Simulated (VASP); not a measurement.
**Ti7SiO15 (a cell with a defect): single point with PBE**

Ti7SiO15 (a cell with a defect):

```
Ti Si O
1.0
     4.64354    4.64354    0.00000
    -4.64354    4.64354    0.00000
     0.00000    0.00000    5.92737
Ti Si O
7 1 15
Direct
  0.98667 0.49800 0.99882
  0.51404 0.93739 0.00969
  0.00988 0.00182 0.25977
  0.97947 0.50232 0.49274
  0.50144 0.03201 0.50238
  0.01258 0.99845 0.76105
  0.48792 0.51433 0.72333
  0.44203 0.53234 0.28212
  0.19809 0.49039 0.24849
  0.69072 0.00228 0.24107
  0.99700 0.18765 0.99921
  0.99955 0.79471 0.98971
  0.50585 0.63897 0.03403
  0.31241 0.99246 0.23457
  0.81217 0.49631 0.25089
  0.21521 0.48629 0.76382
  0.68643 0.99494 0.74925
  0.00223 0.18661 0.49691
  0.48666 0.70137 0.48793
  0.00350 0.79619 0.49800
  0.49844 0.33094 0.45445
  0.31528 0.01367 0.75536
  0.79481 0.48413 0.75037
```

* Program: VASP 6.6.1
* Task: single point
* Functional: PBE
* Potentials or basis: VASP PAW PBE potentials, release 64 (Ti_sv, Si, O)
* Cutoff: 520 eV
* k mesh: 2 × 2 × 2, shifted
* Occupations: fermi-dirac, width 0.01 eV
* Spin: no spin polarisation

```yaml
Largest_force: 0.223 eV/Å
```

Forces in eV/Å, atoms in the order of the input:
```
Ti   0.057 -0.022 -0.035
Ti  -0.073 -0.043 -0.104
Ti  -0.019 -0.140 -0.147
Ti   0.134 -0.024  0.138
Ti  -0.066 -0.062 -0.092
Ti  -0.028 -0.109 -0.174
Ti   0.039  0.102  0.136
Si   0.060  0.011  0.012
O   -0.125  0.053 -0.061
O    0.119  0.030  0.018
O    0.003  0.033  0.058
O    0.003  0.028  0.112
O    0.051 -0.048 -0.002
O   -0.081  0.126  0.095
O   -0.021 -0.149 -0.089
O   -0.025 -0.150 -0.163
O    0.002  0.148  0.067
O   -0.096  0.121  0.074
O   -0.098  0.072 -0.015
O   -0.004  0.054  0.093
O    0.082 -0.075  0.010
O    0.138 -0.022  0.063
O   -0.050  0.068  0.009
```

Levels at points of the mesh, in eV from the Fermi level:
| k point | band 84 | band 85 | band 86 | band 87 | band 88 | band 89 | band 90 | band 91 | band 92 | band 93 |
| --- | --- | --- | --- | --- | --- | --- | --- | --- | --- | --- |
| (0.25, 0.25, 0.25) | -1.01 | -0.96 | -0.85 | -0.77 | -0.44 | 1.78 | 2.24 | 2.38 | 2.45 | 2.53 |

It took 3.5 min on 1 thread of Oxide Virtual Turin-like Processor, on a shared host, peak memory 0.33 GiB.

Caveat: the cell carries a net charge on a neutralising background, which shifts energy and pressure; the cell is charged against a uniform background, so pressure and absolute levels hang on convention.
